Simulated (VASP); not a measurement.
Wanted: the native input for a VASP 6.6.1 run.

* Task: single point
* Functional: PBE
* Potentials or basis: VASP PAW PBE potentials, release 64 (B, P)
* Cutoff: 420 eV
* k mesh: 17 × 17 × 17
* Occupations: fermi-dirac, width 0.08 eV
* Spin: no spin polarisation
* Dipole correction: no
* k mesh for the DOS: 26 × 26 × 26
* Occupations for the DOS: tetrahedron
* Further INCAR settings: ALGO = Normal; EDIFF = 1e-06

Crystal: BP (rocksalt type).

```
CELL_PARAMETERS angstrom
0.00000 1.76989 1.76989
1.76989 0.00000 1.76989
1.76989 1.76989 0.00000
ATOMIC_POSITIONS crystal
B 0.00000 0.00000 0.00000
P 0.50000 0.50000 0.50000
```

The input as run:

POSCAR

```
BP
1.0
    0.0000000000      1.7698873646      1.7698873646
    1.7698873646      0.0000000000      1.7698873646
    1.7698873646      1.7698873646      0.0000000000
B P
1 1
Direct
    0.0000000000      0.0000000000      0.0000000000
    0.5000000000      0.5000000000      0.5000000000
```

INCAR.step1

```
PREC = Accurate ; ENCUT = 420
EDIFF = 1E-6 ; ISMEAR = -1
SIGMA = 0.08 ; LREAL = F
LASPH = T ; NELM = 120
ALGO = Normal ; ISIF = 2
LWAVE = F ; LCHARG = T
GGA = PE ; NBANDS = 11
GGA_COMPAT = F ; NEDOS = 2001
LORBIT = 11
```

KPOINTS.step1

```
regular mesh
0
Gamma
  17 17 17
```

INCAR.step2

```
PREC = Accurate ; ENCUT = 420
EDIFF = 1E-6 ; ISMEAR = -5
SIGMA = 0.08 ; LREAL = F
LASPH = T ; NELM = 120
ALGO = Normal ; ISIF = 2
LWAVE = F ; LCHARG = F
GGA = PE ; LORBIT = 10
NEDOS = 2001 ; ICHARG = 11
GGA_COMPAT = F
```

KPOINTS.step2

```
regular mesh
0
Gamma
  26 26 26
```

Potentials or basis: VASP PAW PBE potentials, release 64 (B, P).

The run is started by

```console
$ cat potpaw_PBE.64/B/POTCAR potpaw_PBE.64/P/POTCAR > POTCAR
$ cp INCAR.step1 INCAR
$ cp KPOINTS.step1 KPOINTS
$ mpirun -np 1 vasp_std > vasp.out
$ cp INCAR.step2 INCAR
$ cp KPOINTS.step2 KPOINTS
$ mpirun -np 1 vasp_std > vasp.out
```

Results of the run:

```
Valence electrons inside the program's atomic spheres : B 2.90; P 2.74
```

It took 32 s on 1 thread of AMD EPYC 7R13 Processor (Zen 3) (shared host), peak memory 0.11 GiB.
